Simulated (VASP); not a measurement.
# LuCd: vibrations by perturbation theory with PBEsol

LuCd:

```xyz
2
Lattice="3.6085 0.0000 0.0000 0.0000 3.6085 0.0000 0.0000 0.0000 3.6085" Properties=species:S:1:pos:R:3 pbc="T T T"
Lu    1.8043    1.8043    1.8043
Cd    0.0000    0.0000    0.0000
```

| Quantity | Value |
| --- | --- |
| Program | VASP 6.6.1 |
| Task | vibrations by perturbation theory |
| Functional | PBEsol |
| Potentials or basis | VASP PAW PBE potentials, release 64 (Lu, Cd) |
| Cutoff | 520 eV |
| k mesh | 8 × 8 × 8 |
| Occupations | fermi-dirac, width 0.1 eV |
| Spin | no spin polarisation |
| Dipole correction | no |
| Further INCAR settings | ALGO = Normal; EDIFF = 1e-08; NBANDS = 26; IBRION = 8; NSW = 1 |

```
Highest phonon frequency at Γ : 118 cm⁻¹
```

Phonon frequencies in cm⁻¹ (negative: imaginary):
```tsv
q point	frequencies
(0.000, 0.000, 0.000)	-1 -1 -1 118 118 118
```

Wall time 3.5 min on 1 thread of Intel(R) Xeon(R) 6975P-C (Granite Rapids) (shared host), peak memory 0.37 GiB.
